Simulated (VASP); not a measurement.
Input of a VASP 6.6.1 run:

INCAR

```
SYSTEM = Ga26SnAs27
PREC = Accurate ; ENCUT = 520
EDIFF = 1E-8 ; ISMEAR = -1
SIGMA = 0.01 ; LREAL = Auto
LASPH = .True. ; NELM = 100
ALGO = Normal ; ISIF = 2
LWAVE = .False. ; LCHARG = .False.
GGA = PE ; LEFG = .True.
NELECT = 488.0 ; NBANDS = 276
LUSENCCL = .False.
```

Contents of KPOINTS:

```
regular mesh
0
Gamma
  2 2 2
  0 0 0
```

Contents of POSCAR:

```
Ga26SnAs27
1.0
    0.0000000000      8.4805500000      8.4805500000
    8.4805500000      0.0000000000      8.4805500000
    8.4805500000      8.4805500000      0.0000000000
Sn Ga As
1 26 27
Direct
    0.0000000000      0.0000000000      0.0000000000
    0.0000000000      0.0000000000      0.3333333333
    0.0000000000      0.0000000000      0.6666666667
    0.0000000000      0.3333333333      0.0000000000
    0.0000000000      0.3333333333      0.3333333333
    0.0000000000      0.3333333333      0.6666666667
    0.0000000000      0.6666666667      0.0000000000
    0.0000000000      0.6666666667      0.3333333333
    0.0000000000      0.6666666667      0.6666666667
    0.3333333333      0.0000000000      0.0000000000
    0.3333333333      0.0000000000      0.3333333333
    0.3333333333      0.0000000000      0.6666666667
    0.3333333333      0.3333333333      0.0000000000
    0.3333333333      0.3333333333      0.3333333333
    0.3333333333      0.3333333333      0.6666666667
    0.3333333333      0.6666666667      0.0000000000
    0.3333333333      0.6666666667      0.3333333333
    0.3333333333      0.6666666667      0.6666666667
    0.6666666667      0.0000000000      0.0000000000
    0.6666666667      0.0000000000      0.3333333333
    0.6666666667      0.0000000000      0.6666666667
    0.6666666667      0.3333333333      0.0000000000
    0.6666666667      0.3333333333      0.3333333333
    0.6666666667      0.3333333333      0.6666666667
    0.6666666667      0.6666666667      0.0000000000
    0.6666666667      0.6666666667      0.3333333333
    0.6666666667      0.6666666667      0.6666666667
    0.0833333333      0.0833333333      0.0833333333
    0.0833333333      0.0833333333      0.4166666667
    0.0833333333      0.0833333333      0.7500000000
    0.0833333333      0.4166666667      0.0833333333
    0.0833333333      0.4166666667      0.4166666667
    0.0833333333      0.4166666667      0.7500000000
    0.0833333333      0.7500000000      0.0833333333
    0.0833333333      0.7500000000      0.4166666667
    0.0833333333      0.7500000000      0.7500000000
    0.4166666667      0.0833333333      0.0833333333
    0.4166666667      0.0833333333      0.4166666667
    0.4166666667      0.0833333333      0.7500000000
    0.4166666667      0.4166666667      0.0833333333
    0.4166666667      0.4166666667      0.4166666667
    0.4166666667      0.4166666667      0.7500000000
    0.4166666667      0.7500000000      0.0833333333
    0.4166666667      0.7500000000      0.4166666667
    0.4166666667      0.7500000000      0.7500000000
    0.7500000000      0.0833333333      0.0833333333
    0.7500000000      0.0833333333      0.4166666667
    0.7500000000      0.0833333333      0.7500000000
    0.7500000000      0.4166666667      0.0833333333
    0.7500000000      0.4166666667      0.4166666667
    0.7500000000      0.4166666667      0.7500000000
    0.7500000000      0.7500000000      0.0833333333
    0.7500000000      0.7500000000      0.4166666667
    0.7500000000      0.7500000000      0.7500000000
```

Potentials or basis: VASP PAW PBE potentials, release 64 (Sn_d, Ga_d, As).

Run with:

```sh
$ cat potpaw_PBE.64/Sn_d/POTCAR potpaw_PBE.64/Ga_d/POTCAR potpaw_PBE.64/As/POTCAR > POTCAR
$ mpirun -np 1 vasp_std > vasp.out
```

Problem. Predict the largest force.

Solution. 1.793 eV/Å.

Forces in eV/Å, atoms in the order of the input:
```
Sn   0.000  0.000  0.000
Ga   0.099  0.099 -0.142
Ga  -0.099 -0.099 -0.142
Ga   0.099 -0.142  0.099
Ga  -0.005  0.005  0.005
Ga   0.142 -0.099  0.099
Ga  -0.099 -0.142 -0.099
Ga   0.142  0.099 -0.099
Ga   0.023 -0.023 -0.023
Ga  -0.142  0.099  0.099
Ga   0.005 -0.005  0.005
Ga  -0.099  0.142  0.099
Ga   0.005  0.005 -0.005
Ga  -0.005 -0.005 -0.005
Ga   0.000  0.000  0.007
Ga  -0.099  0.099  0.142
Ga   0.000  0.007  0.000
Ga  -0.007  0.000  0.000
Ga  -0.142 -0.099 -0.099
Ga   0.099  0.142 -0.099
Ga  -0.023  0.023 -0.023
Ga   0.099 -0.099  0.142
Ga   0.007  0.000  0.000
Ga   0.000 -0.007  0.000
Ga  -0.023 -0.023  0.023
Ga   0.000  0.000 -0.007
Ga   0.023  0.023  0.023
As   1.035  1.035  1.035
As   0.000  0.000  0.058
As  -1.035 -1.035  1.035
As   0.000  0.058  0.000
As  -0.058  0.000  0.000
As  -0.015  0.015 -0.033
As  -1.035  1.035 -1.035
As  -0.015 -0.033  0.015
As   0.033  0.015  0.015
As   0.058  0.000  0.000
As   0.000 -0.058  0.000
As   0.015 -0.015 -0.033
As   0.000  0.000 -0.058
As  -0.003 -0.003 -0.003
As   0.003  0.003 -0.003
As   0.015 -0.033 -0.015
As   0.003 -0.003  0.003
As   0.033 -0.015 -0.015
As   1.035 -1.035 -1.035
As  -0.033 -0.015  0.015
As   0.015  0.033  0.015
As  -0.033  0.015 -0.015
As  -0.003  0.003  0.003
As  -0.015  0.033 -0.015
As   0.015  0.015  0.033
As  -0.015 -0.015  0.033
As   0.000  0.000  0.000
```

Caveat: the cell carries a net charge on a neutralising background, which shifts energy and pressure; without QUAD_EFG the Cq values of the log hold for a quadrupole moment of 1 mb, not for the nuclei.

Cost: the VASP run behind this (54 atoms in its input) took 5.5 min of wall time on one NVIDIA H100 GPU, with one MPI rank of AMD EPYC 7R13 (Zen 3). The host and GPU were shared, so the time is rough.
